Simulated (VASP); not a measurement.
ZnO, 24 atoms in the cell. The cell holds a slab with vacuum, 24 atoms: a = 6.559 Å, b = 5.293 Å, c = 27.102 Å, α = 90.00°, β = 90.00°, γ = 90.00°. 

```yaml
Program: VASP 6.6.1
Task: single point
Functional: PBE
Potentials_or_basis: VASP PAW PBE potentials, release 64 (Zn, O)
Cutoff: 520 eV
k_mesh: 3 × 3 × 1
Occupations: gaussian, width 0.05 eV
Spin: no spin polarisation
Dipole_correction: yes
Further_INCAR_settings: LREAL = Auto; ALGO = Normal; EDIFF = 1e-07; NBANDS = 126
```

Potentials or basis: VASP PAW PBE potentials, release 64 (Zn, O).

The run is started by

```sh
$ cat potpaw_PBE.64/Zn/POTCAR potpaw_PBE.64/O/POTCAR > POTCAR
$ mpirun -np 1 vasp_std > vasp.out
```

Hardware: 1 thread of Intel(R) Xeon(R) Platinum 8259CL CPU @ 2.50GHz (Skylake/Cascade Lake) (shared host).

Q: How long does it take, and how much memory?

A: Run time: 25 min on 1 thread of Intel(R) Xeon(R) Platinum 8259CL CPU @ 2.50GHz (Skylake/Cascade Lake) (shared host), peak memory 0.96 GiB. Counts: scf iterations 37, k points 4.
